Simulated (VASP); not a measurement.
Set up this calculation in VASP 6.6.1, as the native input.

| Property | Result |
| --- | --- |
| Task | single point |
| Functional | PBE |
| Potentials or basis | VASP PAW PBE potentials, release 64 (Li_sv, Ga_d, H) |
| Cutoff | 520 eV |
| k mesh | 2 × 2 × 2 |
| Occupations | fermi-dirac, width 0.05 eV |
| Spin | no spin polarisation |
| Dipole correction | no |
| Further INCAR settings | LREAL = Auto; ALGO = Normal; EDIFF = 1e-06; NBANDS = 56 |

The structure of Li3Ga4H16 (a cell with a defect) lies in POSCAR:

```
Li3Ga4H16
1.0
   -6.4247040000      0.0000000000      0.0000000000
    0.0000000000     -6.9288670000      0.0000000000
    0.0000000000      0.0000000000      6.0896900000
Li Ga H
3 4 16
Direct
    0.0494964437      0.6059720875      0.8059523555
    0.5360558245     -0.0097851496      0.7911732781
    0.4890497679      0.9390424149      0.2343961679
   -0.0024125625      0.1821798571      0.7251436444
    0.0138216484      0.8281440530      0.2627884178
    0.4879135288      0.6718991720      0.7692181375
    0.4905284352      0.3229965303      0.2336736353
   -0.0165455093      0.3976840658      0.6447454632
   -0.0243124041      0.7344346486      0.5102722799
    0.1754166418      0.2560736120      0.9586366465
    0.0293865678      0.6760268309      0.0610868534
    0.6807473154      0.5364369095      0.7265887098
    0.7329209252      0.4584732251      0.2797350932
    0.3408094754      0.4705964193      0.1246533075
    0.3121233290      0.5319773060      0.7879218811
    0.4732669396      0.7950939165      0.5293208685
    0.3948197458      0.1955442354      0.4449816000
    0.5255495039      0.7841253123      1.0006749112
    0.5526791584      0.1537480803      0.0490829582
    0.2080251479     -0.0073027812      0.7589056257
    0.2152939653      0.9706493139      0.2440354107
    0.8103408344      0.9689607262      0.2374012470
    0.7783704899     -0.0186610596      0.7158328256
```

These files were run (other wordings do the same):

INCAR

```
PREC     = Accurate       # precision mode
ENCUT    = 520            # plane-wave cutoff, eV
EDIFF    = 1E-6           # SCF threshold, eV
ISMEAR   = -1             # smearing method
SIGMA    = 0.05           # smearing width, eV
LREAL    = Auto         
LASPH    = True           # aspherical terms in the spheres
NELM     = 100            # most SCF steps
ALGO     = Normal         # electronic algorithm
ISIF     = 2              # what is computed and relaxed
LWAVE    = False          # write WAVECAR
LCHARG   = False          # write CHGCAR
GGA      = PE             # functional
NBANDS   = 56             # bands
```

KPOINTS

```
Automatic mesh
0
Gamma
  2 2 2
```

Potentials or basis: VASP PAW PBE potentials, release 64 (Li_sv, Ga_d, H).

The run is started by

```sh
$ cat potpaw_PBE.64/Li_sv/POTCAR potpaw_PBE.64/Ga_d/POTCAR potpaw_PBE.64/H/POTCAR > POTCAR
$ mpirun -np 1 vasp_std > vasp.out
```

Results of the run:

```yaml
Largest_force: 2.593 eV/Å
Band_gap_on_the_k_mesh: zero (an odd number of electrons rules out a gap without spin polarisation)
```

Caveat: the k points lie up to 0.52 Å⁻¹ apart, too coarse for converged energies and pressures of a metal; an odd number of electrons without spin polarisation forces a metal; a magnetic or distorted state may lie lower.

Wall time 2.3 min on 1 thread of AMD EPYC 9R45 96-Core Processor (Zen 5), with other jobs on the host, peak memory 0.35 GiB.
